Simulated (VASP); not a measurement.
# TiC (Fm-3m) in VASP: single point with PBE

Aim: the single point of TiC with PBE.

Program: VASP 6.6.1. These are calculated values, not measurements. Logs are shortened: lines on timing, memory, paths and dates and some standing lists are left out, and cuts for length are marked.

## (1) The cell of the first run

Symmetry: Fm-3m, No. 225, cubic system. Conventional cell: a = 4.332 Å, b = 4.332 Å, c = 4.332 Å, α = 90.00°, β = 90.00°, γ = 90.00°. Ti (site symmetry m-3m) has 6 C at 2.17 Å within 2.9 Å. C (site symmetry m-3m) has 6 Ti at 2.17 Å within 2.9 Å.

## (2) Single point, PBE

The input, INCAR:

```
SYSTEM = TiC
PREC = Accurate
ENCUT = 600
EDIFF = 1E-6
ISMEAR = 0
SIGMA = 0.1
LREAL = .FALSE.
LASPH = .TRUE.
NELM = 120
ALGO = Normal
ISIF = 2
LWAVE = .FALSE.
LCHARG = .TRUE.
GGA = PE
LELF = .TRUE.
LVHAR = .TRUE.
NBANDS = 15
GGA_COMPAT = .FALSE.
```

The input, KPOINTS:

```
Automatic mesh
0
G
  16 16 16
  0 0 0
```

The input, POSCAR:

```
TiC
1.0
    0.0000000000      2.1661355758      2.1661355758
    2.1661355758      0.0000000000      2.1661355758
    2.1661355758      2.1661355758      0.0000000000
Ti C
1 1
Direct
    0.0000000000      0.0000000000      0.0000000000
    0.5000000000      0.5000000000      0.5000000000
```

Potentials or basis: VASP PAW PBE potentials, release 64 (Ti_sv, C).

Started as:

```sh
> cat potpaw_PBE.64/Ti_sv/POTCAR potpaw_PBE.64/C/POTCAR > POTCAR
> mpirun -np 1 vasp_std > vasp.out
```

OUTCAR:

```text
SYSTEM = TiC
   PREC = Accurate
   ENCUT = 600
   EDIFF = 1E-6
   ISMEAR = 0
   LREAL = .FALSE.
   LASPH = .TRUE.
   NELM = 120
   ISIF = 2
   GGA = PE

 ion  position               nearest neighbor table
   1  0.000  0.000  0.000-   2 2.17   2 2.17   2 2.17   2 2.17   2 2.17   2 2.17
   2  0.500  0.500  0.500-   1 2.17   1 2.17   1 2.17   1 2.17   1 2.17   1 2.17

  LATTYP: Found a face centered cubic cell.
 ALAT       =     4.3322711516

  Lattice vectors:

 A1 = (   0.0000000000,   2.1661355758,   2.1661355758)
 A2 = (   2.1661355758,   0.0000000000,   2.1661355758)
 A3 = (   2.1661355758,   2.1661355758,   0.0000000000)

Analysis of symmetry for initial positions (statically):
=====================================================================
 Subroutine PRICEL returns:
 Original cell was already a primitive cell.

 Routine SETGRP: Setting up the symmetry group for a
 face centered cubic supercell.

 Subroutine GETGRP returns: Found 48 space group operations
 (whereof 48 operations were pure point group operations)
 out of a pool of 48 trial point group operations.

The static configuration has the point symmetry O_h .

Analysis of symmetry for dynamics (positions and initial velocities):
=====================================================================
 Subroutine PRICEL returns:
 Original cell was already a primitive cell.

 Routine SETGRP: Setting up the symmetry group for a
 face centered cubic supercell.

 Subroutine GETGRP returns: Found 48 space group operations
 (whereof 48 operations were pure point group operations)
 out of a pool of 48 trial point group operations.

The dynamic configuration has the point symmetry O_h .

 Subroutine INISYM returns: Found 48 space group operations
 (whereof 48 operations are pure point group operations),
 and found     1 'primitive' translations

----------------------------------------------------------------------------------------

                                     Primitive cell

  volume of cell :      20.3276

  direct lattice vectors                    reciprocal lattice vectors
     0.000000000  2.166135576  2.166135576    -0.230825811  0.230825811  0.230825811
     2.166135576  0.000000000  2.166135576     0.230825811 -0.230825811  0.230825811
     2.166135576  2.166135576  0.000000000     0.230825811  0.230825811 -0.230825811

  length of vectors
     3.063378309  3.063378309  3.063378309     0.399802032  0.399802032  0.399802032

  position of ions in fractional coordinates (direct lattice)
     0.000000000  0.000000000  0.000000000
     0.500000000  0.500000000  0.500000000

  ion indices of the primitive-cell ions
   primitive index   ion index
                 1           1
                 2           2

----------------------------------------------------------------------------------------

 KPOINTS: Automatic mesh

Automatic generation of k-mesh.
 Grid dimensions read from file:
 generate k-points for:   16   16   16

 Generating k-lattice:

  Cartesian coordinates                     Fractional coordinates (reciprocal lattice)
    -0.014426613  0.014426613  0.014426613     0.062500000  0.000000000  0.000000000
     0.014426613 -0.014426613  0.014426613     0.000000000  0.062500000  0.000000000
     0.014426613  0.014426613 -0.014426613     0.000000000  0.000000000  0.062500000

  Length of vectors
     0.024987627  0.024987627  0.024987627

  Shift w.r.t. Gamma in fractional coordinates (k-lattice)
     0.000000000  0.000000000  0.000000000

 Subroutine IBZKPT returns following result:
 ===========================================

 Found    145 irreducible k-points:

 Following reciprocal coordinates:
            Coordinates               Weight
  0.000000  0.000000  0.000000      1.000000
  0.062500  0.000000  0.000000      8.000000
  0.125000  0.000000  0.000000      8.000000
  0.187500  0.000000  0.000000      8.000000
  0.250000  0.000000  0.000000      8.000000
  0.312500  0.000000  0.000000      8.000000
[... 16 lines left out ...]
 -0.125000  0.062500  0.000000     24.000000
 -0.062500  0.062500  0.000000     12.000000
 [... further k-points ...]
   k-points           NKPTS =    145   k-points in BZ     NKDIM =    145   number of bands    NBANDS=     15
   number of dos      NEDOS =    301   number of ions     NIONS =      2
   total plane-waves  NPLWV =  13824
   dimension x,y,z NGX =    24 NGY =   24 NGZ =   24
   dimension x,y,z NGXF=    48 NGYF=   48 NGZF=   48
   ions per type =               1   1
   NGX,Y,Z   is equivalent  to a cutoff of  13.02, 13.02, 13.02 a.u.
   NGXF,Y,Z  is equivalent  to a cutoff of  26.05, 26.05, 26.05 a.u.
 SYSTEM =  TiC
   PREC   = accura    normal or accurate (medium, high low for compatibility)
   ISTART =      0    job   : 0-new  1-cont  2-samecut
   ICHARG =      2    charge: 1-file 2-atom 10-const
   ISPIN  =      1    spin polarized calculation?
   LNONCOLLINEAR =      F non collinear calculations
   LSORBIT =      F    spin-orbit coupling
   LASPH  =      T    aspherical Exc in radial PAW
   ENCUT  =  600.0 eV  44.10 Ry    6.64 a.u.   6.12  6.12  6.12*2*pi/ulx,y,z
   NELM   =    120;   NELMIN=  2; NELMDL= -5     # of ELM steps
   EDIFF  = 0.1E-05   stopping-criterion for ELM
   LREAL  =      F    real-space projection
   EDIFFG = 0.1E-04   stopping-criterion for IOM
   NSW    =      0    number of steps for IOM
   IBRION =     -1    ionic relax: 0-MD 1-quasi-New 2-CG
   NFREE  =      0    steps in history (QN), initial steepest desc. (CG)
   ISIF   =      2    stress and relaxation
   ISYM   =      2    0-nonsym 1-usesym 2-fastsym
   POTIM  = 0.5000    time-step for ionic-motion
   TEBEG  =    0.0;   TEEND  =   0.0 temperature during run
   PSTRESS=    0.0 pullay stress
   NELECT =      16.0000    total number of electrons
   NUPDOWN=      -1.0000    fix difference up-down
   EMIN   =  10.00;   EMAX   =-10.00  energy-range for DOS
   EFERMI =   0.00;   METHOD = LEGACY
   ISMEAR =     0;   SIGMA  =   0.10  broadening in eV -4-tet -1-fermi 0-gaus
   EFERMI_NEDOS =   21; number of points for ismear=-14 and -15
   IALGO  =     38    algorithm
   IMIX   =      4    mixing-type and parameters
     AMIX     =   0.40;   BMIX     =  1.00
     AMIX_MAG =   1.60;   BMIX_MAG =  1.00
  volume/ion in A,a.u.               =      10.16        68.59
  Fermi-wavevector in a.u.,A,eV,Ry     =   1.511538  2.856393 31.085889  2.284748
  Thomas-Fermi vector in A             =   2.621582
   LORBIT       =      0    0 simple, 1 ext, 2 COOP (PROOUT), +10 PAW based schemes
   GGA     = PE    functional components
   LHFCALC =     F    Hartree Fock is set to
   AEXX    =    0.0000 exact exchange contribution
   IVDW    =     0    specifies the selected vdW correction
   LEPSILON=     F    determine dielectric tensor
   LRPA    =     F    only Hartree local field effects (RPA)
 non-spin polarized calculation
 Gauss-broadening in eV      SIGMA  =   0.10
  energy-cutoff  :      600.00
  volume of cell :       20.33
 maximum number of plane-waves:       700
   NGX = 13   NGY = 13   NGZ = 13

 number of electron      16.0000000 magnetization

 Free energy of the ion-electron system (eV)
  ---------------------------------------------------
  ext. energy  EPLUGINS =         0.00000000
  ---------------------------------------------------
  free energy    TOTEN  =       -18.71007931 eV

  energy without entropy =      -18.70804390  energy(sigma->0) =      -18.70906161

 E-fermi :   9.3996     XC(G=0): -12.6947

 val. band max:        9.3806952497   @ k =  -0.0625   0.0625   0.0000
 cond. band min:       9.4019531015   @ k =   0.1250   0.1250   0.0000
 fundamental gap:      0.0212578518
 Fermi energy:         9.3995874597

 k-point     1 :       0.0000    0.0000    0.0000
  band No.  band energies     occupation
      1     -47.1850      2.00000
      2     -23.2100      2.00000
      3     -23.2100      2.00000
      4     -23.2100      2.00000
      5      -2.9884      2.00000
      6      10.0988      0.00000
      7      10.0988      0.00000
      8      10.0988      0.00000
      9      11.0815      0.00000
     10      11.0815      0.00000
     11      11.0815      0.00000
     12      11.1170      0.00000
     13      11.1170      0.00000
     14      19.8793      0.00000
     15      23.4354      0.00000

 k-point     2 :       0.0625    0.0000    0.0000
  band No.  band energies     occupation
      1     -47.1823      2.00000
      2     -23.2295      2.00000
      3     -23.2118      2.00000
      4     -23.2118      2.00000
      5      -2.9003      2.00000
      6       9.6547      0.00031
      7       9.8902      0.00000
      8       9.8902      0.00000
      9      10.4316      0.00000
     10      10.4316      0.00000
     11      11.3205      0.00000
     12      12.1042      0.00000
     13      12.1042      0.00000
     14      20.0400      0.00000
     15      23.4710      0.00000

 k-point     3 :       0.1250    0.0000    0.0000
  band No.  band energies     occupation
      1     -47.1745      2.00000
      2     -23.2848      2.00000
      3     -23.2170      2.00000
      4     -23.2170      2.00000
      5      -2.6408      2.00000
      6       8.7775      2.00000
      7       9.1216      1.99992
      8       9.1216      1.99992
      9      10.5135      0.00000
     10      10.5135      0.00000
     11      11.6490      0.00000
     12      13.1651      0.00000
     13      13.1651      0.00000
     14      20.4299      0.00000
     15      23.4903      0.00000
[... 343 lines left out ...]
 k-point    23 :      -0.1250    0.0625    0.0000
  band No.  band energies     occupation
      1     -47.1687      2.00000
      2     -23.3170      2.00000
      3     -23.2353      2.00000
      4     -23.2145      2.00000
      5      -2.4473      2.00000
      6       8.2873      2.00000
      7       8.6097      2.00000
      8       8.8215      2.00000
      9      10.4054      0.00000
     10      10.9519      0.00000
     11      11.9593      0.00000
     12      13.0132      0.00000
     13      14.1308      0.00000
     14      20.6920      0.00000
     15      23.4712      0.00000

 k-point    24 :      -0.0625    0.0625    0.0000
  band No.  band energies     occupation
      1     -47.1779      2.00000
      2     -23.2565      2.00000
      3     -23.2229      2.00000
      4     -23.2111      2.00000
      5      -2.7558      2.00000
      6       9.1878      1.99726
      7       9.3733      1.28944
      8       9.3807      1.21067
      9      10.2094      0.00000
     10      10.7836      0.00000
     11      11.6707      0.00000
     12      12.2268      0.00000
     13      13.0884      0.00000
     14      20.2869      0.00000
     15      23.5040      0.00000

 [... further k-points ...]

------------------------ aborting loop because EDIFF is reached ----------------------------------------

  FORCE on cell =-STRESS in cart. coord.  units (eV):
  Direction    XX          YY          ZZ          XY          YZ          ZX
  --------------------------------------------------------------------------------------
  -------------------------------------------------------------------------------------
  Total        0.0258465      0.0258465      0.0258465      0.0000000      0.0000000     -0.0000000
  in kB        2.0371615      2.0371615      2.0371615      0.0000000      0.0000000     -0.0000000
  external PRESSURE =       2.0371615 kB  Pullay stress =       0.0000000 kB

 VOLUME and BASIS-vectors are now :
 -----------------------------------------------------------------------------
  energy-cutoff  :      600.00
  volume of cell :       20.33
      direct lattice vectors                 reciprocal lattice vectors
     0.000000000  2.166135576  2.166135576    -0.230825811  0.230825811  0.230825811
     2.166135576  0.000000000  2.166135576     0.230825811 -0.230825811  0.230825811
     2.166135576  2.166135576  0.000000000     0.230825811  0.230825811 -0.230825811

 POSITION                                       TOTAL-FORCE (eV/Angst)
 -----------------------------------------------------------------------------------
      0.00000      0.00000      0.00000         0.000000     -0.000000     -0.000000
      2.16614      2.16614      2.16614         0.000000      0.000000      0.000000
 -----------------------------------------------------------------------------------
    total drift:                                0.000000     -0.000000     -0.000000

  FREE ENERGIE OF THE ION-ELECTRON SYSTEM (eV)
  ---------------------------------------------------
  free  energy   TOTEN  =       -18.7100793079 eV

  energy  without entropy=      -18.7080439023  energy(sigma->0) =      -18.70906161
```

Run time: 32 s. Hardware: 1 thread of Intel Xeon 8481C, shared host; peak memory 0.18 GiB.

Results:

```yaml
Free_energy: -18.7101 eV
Pressure: 0.2 GPa
Band_gap_on_the_k_mesh: zero (bands 8 and 9 overlap by 1.10 eV)
```

The gap in the log of VASP goes by the Fermi energy; the results here count the filled bands.